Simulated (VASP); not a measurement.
# Be (Fddd) in VASP: single point with PBE

Aim: the single point of Be with PBE.

Everything below comes from runs of VASP 6.6.1. Logs are shortened: lines on timing, memory, paths and dates and some standing lists are left out, and cuts for length are marked.

**1. The cell of the first run**

Symmetry: Fddd, No. 70, orthorhombic system. The conventional cell has a = 2.168 Å, b = 3.932 Å, c = 7.544 Å, α = 90.00°, β = 90.00°, γ = 90.00°. Within 2.9 Å of Be (site symmetry 222) lie 14 Be at 2.17 to 2.68 Å.

**2. Single point, PBE**

The input, INCAR:

```
SYSTEM = Be
ALGO     = Fast           ! electronic algorithm
EDIFF    = 1E-6           ! SCF threshold, eV
ENCUT    = 520            ! plane-wave cutoff, eV
GGA      = PE             ! functional
ISIF     = 2              ! what is computed and relaxed
ISMEAR   = 0              ! smearing method
LASPH    = .TRUE.         ! aspherical terms in the spheres
LCHARG   = .FALSE.        ! write CHGCAR
LREAL    = .FALSE.        ! projectors in reciprocal space
LWAVE    = .FALSE.        ! write WAVECAR
NBANDS   = 9              ! bands
NELM     = 80             ! most SCF steps
PREC     = Accurate       ! precision mode
SIGMA    = 0.1            ! smearing width, eV
```

The input, KPOINTS:

```
k-points
0
G
  28 28 28
  0 0 0
```

The input, POSCAR:

```
Be
1.0
    1.0838229589     -3.7720654423     -0.0295388234
    1.0838229589      3.7720654423     -0.0295388234
   -1.0302233048      0.0000000000      1.9949423469
Be
2
Direct
    0.8749969589      0.1250030411      0.2500000000
    0.1250030411      0.8749969589      0.7500000000
```

Potentials or basis: VASP PAW PBE potentials, release 64 (Be).

Launch:

```
$ cat potpaw_PBE.64/Be/POTCAR > POTCAR
$ mpirun -np 1 vasp_std > vasp.out
```

OUTCAR:

```text
SYSTEM = Be
   EDIFF = 1E-6
   ENCUT = 520
   GGA = PE
   ISIF = 2
   ISMEAR = 0
   LASPH = .TRUE.
   LREAL = .FALSE.
   NELM = 80
   PREC = Accurate

 ion  position               nearest neighbor table
   1  0.875  0.125  0.250-   2 2.19   2 2.19   2 2.19   2 2.19
   2  0.125  0.875  0.750-   1 2.19   1 2.19   1 2.19   1 2.19

  LATTYP: Found a base centered monoclinic cell.
 ALAT       =     2.1684508280
 B/A-ratio  =     3.4790417137
 C/A-ratio  =     1.0354173740
 COS(beta)  =    -0.4828819260

  Lattice vectors:

 A1 = (   1.0838229589,  -3.7720654423,  -0.0295388234)
 A2 = (   1.0838229589,   3.7720654423,  -0.0295388234)
 A3 = (  -1.0302233048,   0.0000000000,   1.9949423469)

Analysis of symmetry for initial positions (statically):
=====================================================================
 Subroutine PRICEL returns:
 Original cell was already a primitive cell.

 Routine SETGRP: Setting up the symmetry group for a
 base centered monoclinic supercell.

 Subroutine GETGRP returns: Found  4 space group operations
 (whereof  2 operations were pure point group operations)
 out of a pool of  4 trial point group operations.

The static configuration has the point symmetry S_2 .
 The point group associated with its full space group is C_2h.

Analysis of symmetry for dynamics (positions and initial velocities):
=====================================================================
 Subroutine PRICEL returns:
 Original cell was already a primitive cell.

 Routine SETGRP: Setting up the symmetry group for a
 base centered monoclinic supercell.

 Subroutine GETGRP returns: Found  4 space group operations
 (whereof  2 operations were pure point group operations)
 out of a pool of  4 trial point group operations.

The dynamic configuration has the point symmetry S_2 .
 The point group associated with its full space group is C_2h.

 Subroutine INISYM returns: Found  4 space group operations
 (whereof  2 operations are pure point group operations),
 and found     1 'primitive' translations

----------------------------------------------------------------------------------------

                                     Primitive cell

  volume of cell :      16.0821

  direct lattice vectors                    reciprocal lattice vectors
     1.083822959 -3.772065442 -0.029538823     0.467915681 -0.132553374  0.241639885
     1.083822959  3.772065442 -0.029538823     0.467915681  0.132553374  0.241639885
    -1.030223305  0.000000000  1.994942347     0.013856720  0.000000000  0.508423473

  length of vectors
     3.924795848  3.924795848  2.245251662     0.543051853  0.543051853  0.508612265

  position of ions in fractional coordinates (direct lattice)
     0.874996959  0.125003041  0.250000000
     0.125003041  0.874996959  0.750000000

  ion indices of the primitive-cell ions
   primitive index   ion index
                 1           1
                 2           2

----------------------------------------------------------------------------------------

 KPOINTS: k-points

Automatic generation of k-mesh.
 Grid dimensions read from file:
 generate k-points for:   28   28   28

 Generating k-lattice:

  Cartesian coordinates                     Fractional coordinates (reciprocal lattice)
     0.016711274 -0.004734049  0.008629996     0.035714286  0.000000000  0.000000000
     0.016711274  0.004734049  0.008629996     0.000000000  0.035714286  0.000000000
     0.000494883  0.000000000  0.018157981    -0.000000000 -0.000000000  0.035714286

  Length of vectors
     0.019394709  0.019394709  0.018164724

  Shift w.r.t. Gamma in fractional coordinates (k-lattice)
     0.000000000  0.000000000  0.000000000

 Subroutine IBZKPT returns following result:
 ===========================================

 Found   5700 irreducible k-points:

 Following reciprocal coordinates:
            Coordinates               Weight
  0.000000  0.000000  0.000000      1.000000
  0.035714  0.000000 -0.000000      4.000000
  0.071429  0.000000 -0.000000      4.000000
  0.107143  0.000000  0.000000      4.000000
  0.142857 -0.000000 -0.000000      4.000000
  0.178571 -0.000000 -0.000000      4.000000
[... 16 lines left out ...]
  0.285714  0.035714  0.000000      4.000000
  0.321429  0.035714  0.000000      4.000000
 [... further k-points ...]
   k-points           NKPTS =   5700   k-points in BZ     NKDIM =   5700   number of bands    NBANDS=      9
   number of dos      NEDOS =    301   number of ions     NIONS =      2
   total plane-waves  NPLWV =  16200
   dimension x,y,z NGX =    30 NGY =   30 NGZ =   18
   dimension x,y,z NGXF=    60 NGYF=   60 NGZF=   36
   ions per type =               2
   NGX,Y,Z   is equivalent  to a cutoff of  12.71, 12.71, 13.33 a.u.
   NGXF,Y,Z  is equivalent  to a cutoff of  25.41, 25.41, 26.66 a.u.
 SYSTEM =  Be
   PREC   = accura    normal or accurate (medium, high low for compatibility)
   ISTART =      0    job   : 0-new  1-cont  2-samecut
   ICHARG =      2    charge: 1-file 2-atom 10-const
   ISPIN  =      1    spin polarized calculation?
   LNONCOLLINEAR =      F non collinear calculations
   LSORBIT =      F    spin-orbit coupling
   LASPH  =      T    aspherical Exc in radial PAW
   ENCUT  =  520.0 eV  38.22 Ry    6.18 a.u.   7.30  7.30  4.17*2*pi/ulx,y,z
   NELM   =     80;   NELMIN=  2; NELMDL= -5     # of ELM steps
   EDIFF  = 0.1E-05   stopping-criterion for ELM
   LREAL  =      F    real-space projection
   EDIFFG = 0.1E-04   stopping-criterion for IOM
   NSW    =      0    number of steps for IOM
   IBRION =     -1    ionic relax: 0-MD 1-quasi-New 2-CG
   NFREE  =      0    steps in history (QN), initial steepest desc. (CG)
   ISIF   =      2    stress and relaxation
   ISYM   =      2    0-nonsym 1-usesym 2-fastsym
   POTIM  = 0.5000    time-step for ionic-motion
   TEBEG  =    0.0;   TEEND  =   0.0 temperature during run
   PSTRESS=    0.0 pullay stress
   NELECT =       4.0000    total number of electrons
   NUPDOWN=      -1.0000    fix difference up-down
   EMIN   =  10.00;   EMAX   =-10.00  energy-range for DOS
   EFERMI =   0.00;   METHOD = LEGACY
   ISMEAR =     0;   SIGMA  =   0.10  broadening in eV -4-tet -1-fermi 0-gaus
   EFERMI_NEDOS =   21; number of points for ismear=-14 and -15
   IALGO  =     68    algorithm
   IMIX   =      4    mixing-type and parameters
     AMIX     =   0.40;   BMIX     =  1.00
     AMIX_MAG =   1.60;   BMIX_MAG =  1.00
  volume/ion in A,a.u.               =       8.04        54.26
  Fermi-wavevector in a.u.,A,eV,Ry     =   1.029550  1.945568 14.421815  1.059974
  Thomas-Fermi vector in A             =   2.163603
   LORBIT       =      0    0 simple, 1 ext, 2 COOP (PROOUT), +10 PAW based schemes
   GGA     = PE    functional components
   LHFCALC =     F    Hartree Fock is set to
   AEXX    =    0.0000 exact exchange contribution
   IVDW    =     0    specifies the selected vdW correction
   LEPSILON=     F    determine dielectric tensor
   LRPA    =     F    only Hartree local field effects (RPA)
 non-spin polarized calculation
 RMM-DIIS sequential band-by-band and
 Gauss-broadening in eV      SIGMA  =   0.10
  energy-cutoff  :      520.00
  volume of cell :       16.08
 maximum number of plane-waves:       448
 NGX is ok and might be reduce to    30

 number of electron       4.0000000 magnetization

 Free energy of the ion-electron system (eV)
  ---------------------------------------------------
  ext. energy  EPLUGINS =         0.00000000
  ---------------------------------------------------
  free energy    TOTEN  =        -7.16336144 eV

  energy without entropy =       -7.16193961  energy(sigma->0) =       -7.16265052

 E-fermi :   7.1698     XC(G=0): -10.5540

 val. band max:        7.1662805851   @ k =  -0.0357   0.0357   0.2500
 cond. band min:       7.1727214771   @ k =   0.2500   0.1071   0.1429
 fundamental gap:      0.0064408920
 Fermi energy:         7.1698282446

 k-point     1 :       0.0000    0.0000    0.0000
  band No.  band energies     occupation
      1      -4.3709      2.00000
      2       1.8170      2.00000
      3       6.6884      2.00000
      4      23.0193      0.00000
      5      25.4859      0.00000
      6      26.1575      0.00000
      7      26.1854      0.00000
      8      27.0889      0.00000
      9      32.5997      0.00000

 k-point     2 :       0.0357    0.0000   -0.0000
  band No.  band energies     occupation
      1      -4.3292      2.00000
      2       1.8518      2.00000
      3       6.7281      2.00000
      4      22.9028      0.00000
      5      25.4144      0.00000
      6      25.9014      0.00000
      7      25.9920      0.00000
      8      26.9005      0.00000
      9      32.7244      0.00000

 k-point     3 :       0.0714    0.0000   -0.0000
  band No.  band energies     occupation
      1      -4.2040      2.00000
      2       1.9553      2.00000
      3       6.8475      1.99999
      4      22.5744      0.00000
      5      24.9604      0.00000
      6      25.0521      0.00000
      7      25.8018      0.00000
      8      26.4187      0.00000
      9      32.5150      0.00000

 k-point     4 :       0.1071    0.0000    0.0000
  band No.  band energies     occupation
      1      -3.9953      2.00000
      2       2.1259      2.00000
      3       7.0470      1.91768
      4      22.0847      0.00000
      5      23.7375      0.00000
      6      24.0401      0.00000
      7      25.7131      0.00000
      8      25.8305      0.00000
      9      31.6346      0.00000
[... 205 lines left out ...]
 k-point    22 :       0.2500    0.0357    0.0000
  band No.  band energies     occupation
      1      -1.7779      2.00000
      2       4.2653      2.00000
      3       8.5121      0.00000
      4      15.4454      0.00000
      5      17.0988      0.00000
      6      19.2284      0.00000
      7      22.2397      0.00000
      8      26.1699      0.00000
      9      29.0305      0.00000

 k-point    23 :       0.2857    0.0357    0.0000
  band No.  band energies     occupation
      1      -1.0903      2.00000
      2       4.7620      2.00000
      3       8.8500      0.00000
      4      14.0673      0.00000
      5      15.8929      0.00000
      6      18.7692      0.00000
      7      21.7042      0.00000
      8      26.0744      0.00000
      9      28.2849      0.00000

 k-point    24 :       0.3214    0.0357    0.0000
  band No.  band energies     occupation
      1      -0.3331      2.00000
      2       5.2388      2.00000
      3       8.9116      0.00000
      4      13.0390      0.00000
      5      14.9556      0.00000
      6      18.3894      0.00000
      7      21.2456      0.00000
      8      25.6035      0.00000
      9      27.4776      0.00000

 [... further k-points ...]

------------------------ aborting loop because EDIFF is reached ----------------------------------------

  FORCE on cell =-STRESS in cart. coord.  units (eV):
  Direction    XX          YY          ZZ          XY          YZ          ZX
  --------------------------------------------------------------------------------------
  -------------------------------------------------------------------------------------
  Total        0.0159705      0.0126249      0.0169069      0.0000000      0.0000000     -0.0000320
  in kB        1.5910665      1.2577532      1.6843467      0.0000000      0.0000000     -0.0031877
  external PRESSURE =       1.5110555 kB  Pullay stress =       0.0000000 kB

 VOLUME and BASIS-vectors are now :
 -----------------------------------------------------------------------------
  energy-cutoff  :      520.00
  volume of cell :       16.08
      direct lattice vectors                 reciprocal lattice vectors
     1.083822959 -3.772065442 -0.029538823     0.467915681 -0.132553374  0.241639885
     1.083822959  3.772065442 -0.029538823     0.467915681  0.132553374  0.241639885
    -1.030223305  0.000000000  1.994942347     0.013856720  0.000000000  0.508423473

 POSITION                                       TOTAL-FORCE (eV/Angst)
 -----------------------------------------------------------------------------------
      0.82627     -2.82903      0.46920         0.000000     -0.000253     -0.000000
      0.31116      2.82903      1.46667        -0.000000      0.000253      0.000000
 -----------------------------------------------------------------------------------
    total drift:                               -0.000000      0.000000     -0.000000

  FREE ENERGIE OF THE ION-ELECTRON SYSTEM (eV)
  ---------------------------------------------------
  free  energy   TOTEN  =        -7.1633614404 eV

  energy  without entropy=       -7.1619396083  energy(sigma->0) =       -7.16265052
```

It took 14 min on 1 thread of Intel Xeon Platinum 8375C at 2.90GHz (Ice Lake), shared host; peak memory 0.77 GiB.

What came out:

- Free energy: -7.1634 eV
- Pressure: 0.2 GPa
- Band gap on the k mesh: zero (bands 2 and 3 overlap by 2.22 eV)

Levels at points of the mesh, in eV from the Fermi level:
```csv
k point,band 1,band 2,band 3,band 4,band 5
"(0.00, 0.00, 0.00)",-11.54,-5.35,-0.48,15.85,18.32
"(0.50, 0.00, 0.00)",-4.67,-2.13,0.52,4.18,8.67
"(0.50, 0.50, 0.00)",-9.60,-9.60,8.08,8.08,16.96
"(0.00, 0.00, 0.50)",-4.53,-4.53,3.94,3.94,7.24
"(0.50, 0.00, 0.50)",-4.67,-2.13,0.52,4.18,8.67
"(0.50, 0.50, 0.50)",-4.22,-4.22,1.49,1.49,12.38
```
